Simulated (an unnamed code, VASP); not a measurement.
As in VASP and in the unnamed code

```
As
1.0
     1.79432    1.03595    5.06253
    -1.79432    1.03595    5.06253
     0.00000   -2.07190    5.06253
As
2
Direct
  0.78844 0.78844 0.78844
  0.21156 0.21156 0.21156
```

Alike in both runs: functional r2SCAN; k mesh 10 × 10 × 10; occupations fermi-dirac, width 0.1 eV; no spin polarisation.

The unnamed code relaxed the structure, and its values are those at the end. VASP's run is a single point on that final structure, the one shown.

```csv
,VASP,unnamed code
version,VASP 6.6.1,unnamed code
potentials or method,"VASP PAW PBE potentials, release 64 (As)","plane waves (500 eV) with PAW (set soft_1), scalar-relativistic"
plane-wave cutoff (eV),550,500
valence electrons in the cell,10,30
```

```csv
,VASP,unnamed code,unnamed code less VASP
pressure (GPa),0.2,0.0,-0.19
rms of the force components (eV/Å),0.044,0.000,-0.0438
```

VASP's potentials were made for PBE, not for r2SCAN. VASP's potentials hold 10 valence electrons a cell and the unnamed code's 30, so a difference there can come from the potentials and not from the codes.

Cost of the runs:

- unnamed code: 151 s of wall time on 2 threads of an Arm Neoverse V1, started by `dft run input.yaml --threads 2 --pin off --max-ram 5120MiB --backend cpu --events-out ev --progress --plain --runs-dir out`.

Each run was timed once on a shared host, so it is rough. The unnamed code's time covers its whole relaxation, of 22 steps. The unnamed code was a development build. These times show the scale of the cost.
